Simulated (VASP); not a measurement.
TaSi3, 8 atoms in the cell. Symmetry: F-43m, No. 216, cubic system. The conventional cell has a = 8.360 Å, b = 8.360 Å, c = 8.360 Å, α = 90.00°, β = 90.00°, γ = 90.00°. Ta (site symmetry -43m) has 6 Si at 2.46 Å within 3.2 Å. Within 3.9 Å of Ta (site symmetry -43m) lie 12 Si at 2.98 Å and 4 Ta at 3.62 Å. Si (site symmetry 2mm) has 4 Si at 2.44 Å and 3 Ta at 2.46 to 2.98 Å within 3.2 Å. The cell was generated, and may not be a known phase.

* Program: VASP 6.6.1
* Task: single point
* Functional: PBE
* Potentials or basis: VASP PAW PBE potentials, release 64 (Ta_pv, Si)
* Cutoff: 500 eV
* k mesh: 8 × 8 × 8
* Occupations: gaussian, width 0.1 eV
* Spin: no spin polarisation
* Dipole correction: no
* Further INCAR settings: ALGO = Normal; EDIFF = 1e-06; NBANDS = 33

Potentials or basis: VASP PAW PBE potentials, release 64 (Ta_pv, Si).

Command:

```bash
$ cat potpaw_PBE.64/Ta_pv/POTCAR potpaw_PBE.64/Si/POTCAR > POTCAR
$ mpirun -np 1 vasp_std > vasp.out
```

Hardware: 1 thread of Intel Xeon 8259CL, on a shared host.

Problem. Estimate the wall time of this run.

Solution. It took 3.4 min on 1 thread of Intel Xeon 8259CL, with other jobs on the host, peak memory 0.36 GiB. Counts: scf iterations 16, k points 29.
